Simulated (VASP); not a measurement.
Input of a VASP 6.6.1 run:

File INCAR:

```
SYSTEM = Mg62InO64
ALGO     = Normal         ! electronic algorithm
EDIFF    = 1E-6           ! SCF threshold, eV
ENCUT    = 520            ! plane-wave cutoff, eV
GGA      = PE             ! functional
GGA_COMPAT= .False.      
ISIF     = 2              ! what is computed and relaxed
ISMEAR   = -1             ! smearing method
LASPH    = .True.         ! aspherical terms in the spheres
LCHARG   = .True.         ! write CHGCAR
LELF     = .True.         ! ELF
LREAL    = Auto         
LVHAR    = .True.       
LWAVE    = .False.        ! write WAVECAR
NBANDS   = 330            ! bands
NELECT   = 522.0        
NELM     = 120            ! most SCF steps
PREC     = Accurate       ! precision mode
SIGMA    = 0.01           ! smearing width, eV
```

File KPOINTS:

```
k-points
0
Gamma
  1 1 1
  0 0 0
```

The input POSCAR:

```
Mg62InO64
1.0
    0.0000000000      8.5087624600      8.5087624600
    8.5087624600      0.0000000000      8.5087624600
    8.5087624600      8.5087624600      0.0000000000
Mg O In
62 64 1
Direct
   -0.0002115466     -0.0000615836      0.0001363300
   -0.0003476416      0.0006818853      0.2505161015
   -0.0008196844      0.0011853075      0.5001175576
   -0.0002558539      0.0001685321      0.7496045435
   -0.0003490519      0.2503252394      0.0008761556
   -0.0017209906      0.2505890263      0.2507871750
[... 119 lines left out ...]
    0.8748494314      0.8751661637      0.8753625495
    0.2592319988      0.4999376255      0.5001313082
```

Potentials or basis: VASP PAW PBE potentials, release 64 (Mg, O, In_d).

The run is started by

```bash
$ cat potpaw_PBE.64/Mg/POTCAR potpaw_PBE.64/O/POTCAR potpaw_PBE.64/In_d/POTCAR > POTCAR
$ mpirun -np 1 vasp_gam > vasp.out
```

Task: Predict the largest force.

Result: 0.054 eV/Å.

Caveat: the k points lie up to 0.64 Å⁻¹ apart; the cell carries a net charge on a neutralising background, which shifts energy and pressure.

The PBE single point behind this (127 atoms in its input) took 19 min (wall time) on one MPI rank of Intel Xeon 8259CL. The host was shared with other jobs.
